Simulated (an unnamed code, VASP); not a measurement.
## Si in VASP and in the unnamed code

The input INCAR:

```
SYSTEM = Si
  ALGO = Normal
  EDIFF = 1E-7
  ENCUT = 520
  GGA = PE
  ISIF = 2
  ISMEAR = 0
  LASPH = .TRUE.
  LCHARG = .FALSE.
  LREAL = .FALSE.
  LWAVE = .FALSE.
  NBANDS = 16
  NELM = 60
  PREC = Accurate
  SIGMA = 0.05
```

Contents of KPOINTS:

```
k-points
0
G
  10 10 10
  0 0 0
```

Contents of POSCAR:

```
Si
1.0
   -3.9561521540      3.9561521540      1.9304179815
    3.9561521540     -3.9561521540      1.9304179815
    3.4877705036      3.4877705036     -1.9304179815
Si
4
Direct
    0.1786105079      0.1786105079      0.3572210158
    0.8213894921      0.8213894921      0.6427789842
    0.1786105079      0.8213894921      0.0000000000
    0.8213894921      0.1786105079      0.0000000000
```

Input for the unnamed code:

```yaml
crystal:
  lattice:
    - [-3.956152154, 3.956152154, 1.9304179815]
    - [3.956152154, -3.956152154, 1.9304179815]
    - [3.4877705036, 3.4877705036, -1.9304179815]
  atoms:
    - { symbol: Si, position: [0.1786105079, 0.1786105079, 0.3572210158] }
    - { symbol: Si, position: [0.8213894921, 0.8213894921, 0.6427789842] }
    - { symbol: Si, position: [0.1786105079, 0.8213894921, 0.0] }
    - { symbol: Si, position: [0.8213894921, 0.1786105079, 0.0] }
basis:
  ecutwfc: 420
kpoints:
  mp_grid: { grid: [10, 10, 10] }
hamiltonian:
  xc: pbe
  pseudopotentials: { kind: paw, paw: { folder: soft_1 } }
scf:
  occupations: { method: gaussian, width: 0.05 }
output:
  forces: true
  stress: true
  eigenvalues: true
```

Change from the starting cell: engineering shear strain xy -0.1400, equal normal strain along x and y +0.1125.

Alike in both runs: task single point; functional PBE; k mesh 10 × 10 × 10; occupations gaussian, width 0.05 eV; no spin polarisation.

|  | VASP | unnamed code |
| --- | --- | --- |
| version | VASP 6.6.1 | unnamed code |
| potentials or method | VASP PAW PBE potentials, release 64 (Si) | scalar-relativistic, plane waves, PAW |
| plane-wave cutoff (eV) | 520 | 420 |
| valence electrons in the cell | 16 | 16 |

|  | VASP | unnamed code | unnamed code less VASP |
| --- | --- | --- | --- |
| gap on the k mesh at the Fermi level (eV) | none | none | - |
| pressure (GPa) | -9.9 | -9.9 | +0.02 |
| traceless stress, the component that is largest in VASP (GPa) | 7.23 | 7.22 | -0.015 |
| rms of the force components (eV/Å) | 0.292 | 0.293 | +0.0013 |

Atom by atom the forces differ by 0.001 eV/Å (rms over components). A gap of «none» marks a metal or a gap that the smearing closes.

How long it took:

- unnamed code: 13 s of wall time on 1 thread of an AMD EPYC 7R43 (Zen 3), started by `dft run input.yaml --threads 1 --pin off --max-ram 2048MiB --backend cpu --events-out ev --progress --plain --runs-dir out`.

Each run was timed once on a host shared with other jobs, which can slow it. A run may also have computed things that aren't shown. The unnamed code was a development build.
